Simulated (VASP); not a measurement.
# CaBi2Mo (P1) in VASP: single point with revPBE

Aim: the single point of CaBi2Mo with revPBE.

Program: VASP 6.6.1. These are calculated values, not measurements. Logs are shortened: lines on timing, memory, paths and dates and some standing lists are left out, and cuts for length are marked.

### 1 The cell of the first run

The typed cell holds 8 atoms: a = 4.514 Å, b = 4.500 Å, c = 10.768 Å, α = 90.58°, β = 92.25°, γ = 88.98°.

### 2 Single point, revPBE

INCAR reads:

```
  PREC = Accurate
  ENCUT = 520
  EDIFF = 1E-6
  ISMEAR = -1
  SIGMA = 0.1
  LREAL = False
  LASPH = True
  NELM = 100
  ALGO = Fast
  ISIF = 2
  LWAVE = False
  LCHARG = False
  GGA = RE
  NBANDS = 64
```

KPOINTS reads:

```
Automatic mesh
0
Gamma
  4 4 2
  0 0.5 0
```

POSCAR reads:

```
CaBi2Mo
1.0
    4.5126910000      0.0400260000     -0.0870320000
    0.0400260000      4.4999310000     -0.0221120000
   -0.2142930000     -0.0544460000     10.7658200000
Ca Mo Bi
2 2 4
Direct
    0.9730980000      0.4889130000      0.7258520000
    0.4590640000      0.9308890000      0.2706240000
    0.9818510000      0.9865770000      0.0090980000
    0.4784840000      0.5191930000      0.0085550000
    0.9266390000      0.0397560000      0.4888580000
    0.4784720000      0.4959370000      0.4853750000
    0.9996920000      0.4809480000      0.1320290000
    0.4470760000      0.0403200000      0.8655580000
```

Potentials or basis: VASP PAW PBE potentials, release 64 (Ca_sv, Mo_sv, Bi_d).

Started as:

```sh
> cat potpaw_PBE.64/Ca_sv/POTCAR potpaw_PBE.64/Mo_sv/POTCAR potpaw_PBE.64/Bi_d/POTCAR > POTCAR
> mpirun -np 1 vasp_std > vasp.out
```

OUTCAR:

```text
PREC = Accurate
   ENCUT = 520
   EDIFF = 1E-6
   ISMEAR = -1
   LREAL = False
   LASPH = True
   NELM = 100
   ISIF = 2
   GGA = RE

 ion  position               nearest neighbor table
   1  0.973  0.489  0.726-   5 3.24   8 3.25   6 3.35   6 3.52   8 3.53
   2  0.459  0.931  0.271-   6 3.04   5 3.14   7 3.24   6 3.42   5 3.45   7 3.51   7 3.51
   3  0.982  0.987  0.009-   7 2.58   7 2.64   8 2.67   8 2.82   4 3.05   4 3.12   4 3.27   4 3.31

   4  0.478  0.519  0.009-   7 2.59   8 2.64   7 2.66   8 2.82   3 3.05   3 3.12   3 3.27   3 3.31

   5  0.927  0.040  0.489-   6 2.86   2 3.14   6 3.20   1 3.24   6 3.26   2 3.45   6 3.46
   6  0.478  0.496  0.485-   5 2.86   2 3.04   5 3.20   5 3.26   1 3.35   2 3.42   5 3.46   1 3.52

   7  1.000  0.481  0.132-   3 2.58   4 2.59   3 2.64   4 2.66   2 3.24   2 3.51   2 3.51
   8  0.447  0.040  0.866-   4 2.64   3 2.67   4 2.82   3 2.82   1 3.25   1 3.53

  LATTYP: Found a triclinic cell.
 ALAT       =     6.3166208860
 B/A-ratio  =     0.7124320763
 C/A-ratio  =     1.8224026715
 COS(alpha) =     0.0024896230
 COS(beta)  =     0.2557487336
 COS(gamma) =     0.6996738309

  Lattice vectors:

 A1 = (  -4.4726650000,   4.4599050000,   0.0649200000)
 A2 = (   0.0400260000,   4.4999310000,  -0.0221120000)
 A3 = (  -4.2983980000,   0.0144200000, -10.6787880000)

Analysis of symmetry for initial positions (statically):
=====================================================================
 Subroutine PRICEL returns:
 Original cell was already a primitive cell.

 Routine SETGRP: Setting up the symmetry group for a
 triclinic supercell.

 Subroutine GETGRP returns: Found  1 space group operations
 (whereof  1 operations were pure point group operations)
 out of a pool of  2 trial point group operations.

The static configuration has the point symmetry C_1 .

Analysis of symmetry for dynamics (positions and initial velocities):
=====================================================================
 Subroutine PRICEL returns:
 Original cell was already a primitive cell.

 Routine SETGRP: Setting up the symmetry group for a
 triclinic supercell.

 Subroutine GETGRP returns: Found  1 space group operations
 (whereof  1 operations were pure point group operations)
 out of a pool of  2 trial point group operations.

The dynamic configuration has the point symmetry C_1 .

 Subroutine INISYM returns: Found  1 space group operations
 (whereof  1 operations are pure point group operations),
 and found     1 'primitive' translations

----------------------------------------------------------------------------------------

                                     Primitive cell

  volume of cell :     218.5131

  direct lattice vectors                    reciprocal lattice vectors
     4.512691000  0.040026000 -0.087032000     0.221699485 -0.001950337  0.004403051
     0.040026000  4.499931000 -0.022112000    -0.001950337  0.222248310  0.001085155
    -0.214293000 -0.054446000 10.765820000     0.001788236  0.000440711  0.092924385

  length of vectors
     4.513707646  4.500163333 10.768090180     0.221751781  0.222259516  0.092942635

  position of ions in fractional coordinates (direct lattice)
     0.973098000  0.488913000  0.725852000
     0.459064000  0.930889000  0.270624000
     0.981851000  0.986577000  0.009098000
     0.478484000  0.519193000  0.008555000
     0.926639000  0.039756000  0.488858000
     0.478472000  0.495937000  0.485375000
     0.999692000  0.480948000  0.132029000
     0.447076000  0.040320000  0.865558000

  ion indices of the primitive-cell ions
   primitive index   ion index
                 1           1
                 2           2
                 3           3
                 4           4
                 5           5
                 6           6
                 7           7
                 8           8

----------------------------------------------------------------------------------------

 KPOINTS: Automatic mesh

Automatic generation of k-mesh.
 Grid dimensions read from file:
 generate k-points for:    4    4    2

 Generating k-lattice:

  Cartesian coordinates                     Fractional coordinates (reciprocal lattice)
     0.055424871 -0.000487584  0.001100763     0.250000000  0.000000000 -0.000000000
    -0.000487584  0.055562077  0.000271289     0.000000000  0.250000000 -0.000000000
     0.000894118  0.000220355  0.046462192    -0.000000000 -0.000000000  0.500000000

  Length of vectors
     0.055437945  0.055564879  0.046471317

  Shift w.r.t. Gamma in fractional coordinates (k-lattice)
     0.000000000  0.500000000  0.000000000

 Subroutine IBZKPT returns following result:
 ===========================================

 Found     16 irreducible k-points:

 Following reciprocal coordinates:
            Coordinates               Weight
  0.000000  0.125000  0.000000      2.000000
  0.250000  0.125000  0.000000      2.000000
  0.500000  0.125000  0.000000      2.000000
 -0.250000  0.125000  0.000000      2.000000
  0.000000  0.375000  0.000000      2.000000
  0.250000  0.375000  0.000000      2.000000
[... 8 lines left out ...]
  0.500000  0.375000  0.500000      2.000000
 -0.250000  0.375000  0.500000      2.000000
   k-points           NKPTS =     16   k-points in BZ     NKDIM =     16   number of bands    NBANDS=     64
   number of dos      NEDOS =    301   number of ions     NIONS =      8
   total plane-waves  NPLWV = 103680
   dimension x,y,z NGX =    36 NGY =   36 NGZ =   80
   dimension x,y,z NGXF=    72 NGYF=   72 NGZF=  160
   ions per type =               2   2   4
   NGX,Y,Z   is equivalent  to a cutoff of  13.26, 13.30, 12.35 a.u.
   NGXF,Y,Z  is equivalent  to a cutoff of  26.52, 26.60, 24.70 a.u.
 SYSTEM =  unknown system
   PREC   = accura    normal or accurate (medium, high low for compatibility)
   ISTART =      0    job   : 0-new  1-cont  2-samecut
   ICHARG =      2    charge: 1-file 2-atom 10-const
   ISPIN  =      1    spin polarized calculation?
   LNONCOLLINEAR =      F non collinear calculations
   LSORBIT =      F    spin-orbit coupling
   LASPH  =      T    aspherical Exc in radial PAW
   ENCUT  =  520.0 eV  38.22 Ry    6.18 a.u.   8.39  8.37 20.02*2*pi/ulx,y,z
   NELM   =    100;   NELMIN=  2; NELMDL= -5     # of ELM steps
   EDIFF  = 0.1E-05   stopping-criterion for ELM
   LREAL  =      F    real-space projection
   EDIFFG = 0.1E-04   stopping-criterion for IOM
   NSW    =      0    number of steps for IOM
   IBRION =     -1    ionic relax: 0-MD 1-quasi-New 2-CG
   NFREE  =      0    steps in history (QN), initial steepest desc. (CG)
   ISIF   =      2    stress and relaxation
   ISYM   =      2    0-nonsym 1-usesym 2-fastsym
   POTIM  = 0.5000    time-step for ionic-motion
   TEBEG  =    0.0;   TEEND  =   0.0 temperature during run
   PSTRESS=    0.0 pullay stress
   NELECT =     108.0000    total number of electrons
   NUPDOWN=      -1.0000    fix difference up-down
   EMIN   =  10.00;   EMAX   =-10.00  energy-range for DOS
   EFERMI =   0.00;   METHOD = LEGACY
   ISMEAR =    -1;   SIGMA  =   0.10  broadening in eV -4-tet -1-fermi 0-gaus
   EFERMI_NEDOS =   21; number of points for ismear=-14 and -15
   IALGO  =     68    algorithm
   IMIX   =      4    mixing-type and parameters
     AMIX     =   0.40;   BMIX     =  1.00
     AMIX_MAG =   1.60;   BMIX_MAG =  1.00
  volume/ion in A,a.u.               =      27.31       184.32
  Fermi-wavevector in a.u.,A,eV,Ry     =   1.294365  2.445996 22.794956  1.675382
  Thomas-Fermi vector in A             =   2.425953
   LORBIT       =      0    0 simple, 1 ext, 2 COOP (PROOUT), +10 PAW based schemes
   GGA     = RE    functional components
   LHFCALC =     F    Hartree Fock is set to
   AEXX    =    0.0000 exact exchange contribution
   IVDW    =     0    specifies the selected vdW correction
   LEPSILON=     F    determine dielectric tensor
   LRPA    =     F    only Hartree local field effects (RPA)
 non-spin polarized calculation
 RMM-DIIS sequential band-by-band and
  energy-cutoff  :      520.00
  volume of cell :      218.51
 maximum number of plane-waves:      5897
 NGX is ok and might be reduce to    36
   NGX = 17   NGY = 17   NGZ = 41

 number of electron     107.9999997 magnetization

 Free energy of the ion-electron system (eV)
  ---------------------------------------------------
  ext. energy  EPLUGINS =         0.00000000
  ---------------------------------------------------
  free energy    TOTEN  =       -37.14846287 eV

  energy without entropy =      -36.89488611  energy(sigma->0) =      -37.02167449

 E-fermi :   7.0638     XC(G=0): -10.0508

 val. band max:        7.0587159051   @ k =   0.0000   0.3750   0.0000
 cond. band min:       7.0722407716   @ k =   0.2500   0.1250   0.5000
 fundamental gap:      0.0135248665
 Fermi energy:         7.0637692525

 k-point     1 :       0.0000    0.1250    0.0000
  band No.  band energies     occupation
      1     -53.5832      2.00000
      2     -53.5459      2.00000
      3     -34.6308      2.00000
      4     -34.1926      2.00000
      5     -27.8753      2.00000
      6     -27.8574      2.00000
[... 56 lines left out ...]
     63      10.0257      0.00000
     64      10.2005      0.00000

 k-point     2 :       0.2500    0.1250    0.0000
  band No.  band energies     occupation
      1     -53.5783      2.00000
      2     -53.5506      2.00000
      3     -34.6305      2.00000
      4     -34.1923      2.00000
      5     -27.8824      2.00000
      6     -27.8100      2.00000
[... 56 lines left out ...]
     63       9.9231      0.00000
     64      10.2977      0.00000

 k-point     3 :       0.5000    0.1250    0.0000
  band No.  band energies     occupation
      1     -53.5677      2.00000
      2     -53.5611      2.00000
      3     -34.6302      2.00000
      4     -34.1920      2.00000
      5     -27.8623      2.00000
      6     -27.7855      2.00000
[... 860 lines left out ...]
     63      10.4973      0.00000
     64      10.7662      0.00000

 k-point    16 :      -0.2500    0.3750    0.5000
  band No.  band energies     occupation
      1     -53.5714      2.00000
      2     -53.5573      2.00000
      3     -34.6301      2.00000
      4     -34.1918      2.00000
      5     -27.8991      2.00000
      6     -27.8057      2.00000
[... 56 lines left out ...]
     63      10.0442      0.00000
     64      10.3874      0.00000

------------------------ aborting loop because EDIFF is reached ----------------------------------------

  FORCE on cell =-STRESS in cart. coord.  units (eV):
  Direction    XX          YY          ZZ          XY          YZ          ZX
  --------------------------------------------------------------------------------------
  -------------------------------------------------------------------------------------
  Total        9.7642971     12.1623383     11.3237665     -0.5167140      1.5776556     -0.2267995
  in kB       71.5935793     89.1764482     83.0278888     -3.7886401     11.5676539     -1.6629349
  external PRESSURE =      81.2659721 kB  Pullay stress =       0.0000000 kB

 VOLUME and BASIS-vectors are now :
 -----------------------------------------------------------------------------
  energy-cutoff  :      520.00
  volume of cell :      218.51
      direct lattice vectors                 reciprocal lattice vectors
     4.512691000  0.040026000 -0.087032000     0.221699485 -0.001950337  0.004403051
     0.040026000  4.499931000 -0.022112000    -0.001950337  0.222248310  0.001085155
    -0.214293000 -0.054446000 10.765820000     0.001788236  0.000440711  0.092924385

 POSITION                                       TOTAL-FORCE (eV/Angst)
 -----------------------------------------------------------------------------------
      4.25531      2.19950      7.71889        -0.110261      0.404729      0.497523
      2.05088      4.19258      2.85295        -0.015937      0.755843     -1.155117
      4.46833      4.47833     -0.00932        -0.882905     -0.855700     -1.060515
      2.17820      2.35502      0.03898         0.648615      1.383464     -0.648371
      4.07847      0.18937      5.18143         1.282432     -0.887740      0.373294
      2.07503      2.22441      5.17285        -1.068203      0.312416      0.651424
      4.50226      2.19706      1.32376        -0.803742      0.122553      3.878189
      1.83365      0.15221      9.27864         0.950002     -1.235564     -2.536428
 -----------------------------------------------------------------------------------
    total drift:                                0.000546      0.000777     -0.001008

  FREE ENERGIE OF THE ION-ELECTRON SYSTEM (eV)
  ---------------------------------------------------
  free  energy   TOTEN  =       -37.1484628682 eV

  energy  without entropy=      -36.8948861092  energy(sigma->0) =      -37.02167449
```

It took 14 min on 1 thread of Intel Xeon Platinum 8259CL at 2.50GHz (Skylake/Cascade Lake), shared host; peak memory 0.43 GiB.

What came out:

* Free energy: -37.1485 eV
* Pressure: 8.1 GPa
* Largest force: 3.962 eV/Å
* Band gap on the k mesh: zero (bands 54 and 55 overlap by 0.65 eV)

Forces on the atoms (eV/Å):
```
Ca  -0.110  0.405  0.498
Ca  -0.016  0.756 -1.155
Mo  -0.883 -0.856 -1.061
Mo   0.649  1.383 -0.648
Bi   1.282 -0.888  0.373
Bi  -1.068  0.312  0.651
Bi  -0.804  0.123  3.878
Bi   0.950 -1.236 -2.536
```

Caveat: the cell stands under pressure; the PAW data sets were made with another functional, which shifts forces and pressure a little; spin-orbit coupling is left out, which moves the levels of the heavy elements.
